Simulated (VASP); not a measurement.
Here is a VASP 6.6.1 calculation.

INCAR

```
SYSTEM = TiSe2
AGGAC    = 1.0          
AGGAX    = 1.0          
ALDAC    = 0.0          
ALDAX    = 1.0          
ALGO     = Normal         ! electronic algorithm
EDIFF    = 1E-6           ! SCF threshold, eV
ENCUT    = 500            ! plane-wave cutoff, eV
GGA      = B5             ! functional
GGA_COMPAT= .FALSE.      
ISIF     = 2              ! what is computed and relaxed
ISMEAR   = -1             ! smearing method
LASPH    = .TRUE.         ! aspherical terms in the spheres
LCHARG   = .TRUE.         ! write CHGCAR
LELF     = .TRUE.         ! ELF
LREAL    = .FALSE.        ! projectors in reciprocal space
LVHAR    = .TRUE.       
LWAVE    = .FALSE.        ! write WAVECAR
NBANDS   = 19             ! bands
NELM     = 120            ! most SCF steps
PREC     = Accurate       ! precision mode
SIGMA    = 0.05           ! smearing width, eV
```

Contents of KPOINTS:

```
k-points
0
G
  9 9 5
  0 0 0
```

File POSCAR:

```
TiSe2
1.0
    3.6053509401      0.0000000000      0.0000000000
   -1.8026754700      3.1223255037      0.0000000000
    0.0000000000      0.0000000000      6.1217553858
Se Ti
2 1
Direct
    0.6666666667      0.3333333333      0.7448000000
    0.3333333333      0.6666666667      0.2552000000
    0.0000000000      0.0000000000      0.0000000000
```

Potentials or basis: VASP PAW PBE potentials, release 64 (Se, Ti_sv).

The run is started by

```bash
$ cat potpaw_PBE.64/Se/POTCAR potpaw_PBE.64/Ti_sv/POTCAR > POTCAR
$ mpirun -np 1 vasp_std > vasp.out
```

Estimate the band gap on the k mesh.

zero (bands 12 and 13 overlap by 0.42 eV).

Estimate the pressure.

1.2 GPa.

Forces on the atoms (eV/Å):
```
Se   0.000  0.000  0.329
Se   0.000  0.000 -0.329
Ti   0.000  0.000  0.000
```

Caveat: the PAW data sets were made with another functional, which shifts forces and pressure a little; this functional lacks dispersion, which binds the layers, so the pressure and a relaxed spacing across them are unreliable.

Cost: the BLYP single point behind this (3 atoms in its input) took 53 s of wall time on one MPI rank of AMD EPYC 9R45 (Zen 5). The host was shared, so the time is rough.
